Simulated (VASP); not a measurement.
Write the native input for VASP 6.6.1 that does the following.

```yaml
Task: single point
Functional: PBEsol
Potentials_or_basis: VASP PAW PBE potentials, release 64 (Ge_d, Si, O)
Cutoff: 600 eV
k_mesh: 1 × 1 × 1, shifted
Occupations: fermi-dirac, width 0.05 eV
Spin: no spin polarisation
Dipole_correction: no
Further_INCAR_settings: LREAL = Auto; ALGO = Normal; EDIFF = 1e-06; NBANDS = 294
```

The structure of SiGeO4 lies in POSCAR:

```
SiGeO4
1.0
    9.9416440000      0.0000000000      0.0000000000
   -4.9708220000      8.6097170000      0.0000000000
    0.0000000000      0.0000000000     11.1322380000
Ge Si O
12 12 48
Direct
    0.2313100000      0.0036390000      0.1693180000
    0.2317040000      0.9966830000      0.6667740000
    0.7277540000      0.0016310000      0.6661530000
    0.4964500000      0.2245300000      0.3341150000
    0.5034900000      0.2281570000      0.8330780000
    0.4997170000      0.7297140000      0.8367800000
    0.2676460000      0.2698440000      0.0009340000
    0.2725670000      0.2728500000      0.5029060000
    0.2673580000      0.7682340000      0.0001570000
    0.2706450000      0.7701140000      0.4977070000
    0.7675970000      0.2678580000      0.0013500000
    0.7713260000      0.7735340000      0.5009630000
    0.2325460000      0.5012840000      0.1675600000
    0.2322110000      0.5018930000      0.6674050000
    0.7315610000      0.9997500000      0.1661270000
    0.7294140000      0.5007840000      0.1636750000
    0.7312970000      0.5043830000      0.6650120000
    0.9985720000      0.2300960000      0.3354410000
    0.0001510000      0.2339690000      0.8351620000
    0.0003240000      0.7318030000      0.3346120000
    0.0008700000      0.7283480000      0.8338860000
    0.4995600000      0.7307080000      0.3328220000
    0.7702140000      0.2671190000      0.5010360000
    0.7697650000      0.7699970000      0.0004200000
    0.2008120000      0.1456070000      0.1132800000
    0.2000730000      0.1442430000      0.6133330000
    0.2051230000      0.6455340000      0.1110420000
    0.2009590000      0.6405710000      0.6171520000
    0.7000870000      0.1392800000      0.1116110000
    0.6983520000      0.1396690000      0.6145210000
    0.7017570000      0.6436460000      0.1173490000
    0.7021640000      0.6471400000      0.6158940000
    0.3546450000      0.0591530000      0.2798550000
    0.3595980000      0.0644680000      0.7823140000
    0.3591170000      0.5635280000      0.2802120000
    0.3550100000      0.5585200000      0.7814630000
    0.8542620000      0.0579350000      0.2793490000
    0.8589050000      0.0614480000      0.7796250000
    0.8538690000      0.5552870000      0.2831490000
    0.8551410000      0.5569060000      0.7795150000
    0.4402660000      0.2971100000      0.4477040000
    0.4417880000      0.3005030000      0.9451300000
    0.4422870000      0.7991910000      0.4507400000
    0.4443940000      0.8011660000      0.9473210000
    0.9419390000      0.2984690000      0.4459110000
    0.9414270000      0.2992040000      0.9492940000
    0.9427980000      0.8014070000      0.4482000000
    0.9413530000      0.7965240000      0.9477500000
    0.1411340000      0.2031200000      0.3811540000
    0.1451540000      0.2018660000      0.8829200000
    0.1423490000      0.7021600000      0.3869520000
    0.1419570000      0.7010220000      0.8866670000
    0.6438980000      0.2012840000      0.3860790000
    0.6424300000      0.1984190000      0.8813960000
    0.6434990000      0.7018990000      0.3843720000
    0.6444360000      0.6997110000      0.8871250000
    0.0550570000      0.3559600000      0.2165710000
    0.0572170000      0.3571880000      0.7192970000
    0.0591180000      0.8597960000      0.2174690000
    0.0568250000      0.8536800000      0.7185420000
    0.5575740000      0.3577890000      0.2173040000
    0.5573290000      0.3568170000      0.7196850000
    0.5585950000      0.8592160000      0.2189560000
    0.5599560000      0.8611010000      0.7178700000
    0.2946660000      0.4389500000      0.0486990000
    0.2995730000      0.4416110000      0.5523530000
    0.3009450000      0.9430360000      0.0504310000
    0.2986290000      0.9414170000      0.5533770000
    0.8005050000      0.4402450000      0.0509170000
    0.7983940000      0.4410210000      0.5534060000
    0.7986910000      0.9401230000      0.0530980000
    0.7979810000      0.9391480000      0.5502410000
```

These files were run (other wordings do the same):

INCAR

```
SYSTEM = SiGeO4
  ALGO = Normal
  EDIFF = 1E-6
  ENCUT = 600
  GGA = PS
  GGA_COMPAT = .FALSE.
  ISIF = 2
  ISMEAR = -1
  LASPH = .TRUE.
  LCHARG = .TRUE.
  LELF = .TRUE.
  LREAL = Auto
  LVHAR = .TRUE.
  LWAVE = .FALSE.
  NBANDS = 294
  NELM = 120
  PREC = Accurate
  SIGMA = 0.05
```

KPOINTS

```
Automatic mesh
0
Gamma
  1 1 1
  0.5 0.5 0.5
```

Potentials or basis: VASP PAW PBE potentials, release 64 (Ge_d, Si, O).

The run is started by

```console
$ cat potpaw_PBE.64/Ge_d/POTCAR potpaw_PBE.64/Si/POTCAR potpaw_PBE.64/O/POTCAR > POTCAR
$ mpirun -np 1 vasp_std > vasp.out
```

It gave:

```
Pressure               : 2.2 GPa
Largest force          : 6.385 eV/Å
Band gap on the k mesh : 5.52 eV (least direct gap 5.54 eV)
```

Caveat: the k points lie up to 0.73 Å⁻¹ apart; the PAW data sets were made with another functional, which shifts forces and pressure a little; a shifted mesh leaves out Γ, where band edges can lie.

Run time: 72 min on 1 thread of Intel Xeon 8259CL (shared host), peak memory 1.5 GiB.
